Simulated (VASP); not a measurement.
Input of a VASP 6.6.1 run:

The input INCAR:

```
SYSTEM = ScAl3N4
ALGO = Normal
EDIFF = 1E-6
EDIFFG = -0.005
ENCUT = 600
GGA = PS
IBRION = 2
ISIF = 3
ISMEAR = 0
LASPH = .TRUE.
LCHARG = .FALSE.
LREAL = Auto
LWAVE = .FALSE.
NELM = 100
NSW = 100
PREC = Accurate
SIGMA = 0.02
```

KPOINTS

```
k-points
0
G
  6 4 4
  0 0 0
```

Contents of POSCAR:

```
ScAl3N4
1.0
    0.0000000000      0.0000000000     -5.0048352437
    3.2358253169      5.6046138533      0.0000000000
    3.2098189083     -5.5895990463      0.0000000000
Sc Al N
2 6 8
Direct
    0.0109425233      0.1612169772      0.3224339544
    0.5109425233      0.3387830228      0.6775660456
    0.0021550489      0.1640333690      0.8348683455
    0.0055989881      0.6652846056      0.3305692113
    0.0021550489      0.6708349765      0.8348683455
    0.5021550489      0.3359666310      0.1651316545
    0.5055989881      0.8347153944      0.6694307887
    0.5021550489      0.8291650235      0.1651316545
    0.5881038103      0.1590842436      0.3181684873
    0.6249534335      0.1548058178      0.8451401643
    0.6211377135      0.6676150013      0.3352300026
    0.6249534335      0.6903343464      0.8451401643
    0.0881038103      0.3409157564      0.6818315127
    0.1249534335      0.3451941822      0.1548598357
    0.1211377135      0.8323849987      0.6647699974
    0.1249534335      0.8096656536      0.1548598357
```

Potentials or basis: VASP PAW PBE potentials, release 64 (Sc_sv, Al, N).

The run is started by

```sh
$ cat potpaw_PBE.64/Sc_sv/POTCAR potpaw_PBE.64/Al/POTCAR potpaw_PBE.64/N/POTCAR > POTCAR
$ mpirun -np 1 vasp_std > vasp.out
```

(1) Estimate the relaxed cell.

(2) Estimate the space group after relaxing (to 0.1 Å).

Answers

(1) a = 4.998 Å, b = 6.477 Å, c = 6.447 Å, α = 120.15°, β = 90.00°, γ = 90.00°.

(2) Cmc2_1 (No. 36).

Cost: the PBEsol cell relaxation behind this (16 atoms in its input) took 81 min on one MPI rank of Intel Xeon 8259CL. The host was shared with other jobs, which can slow a run.
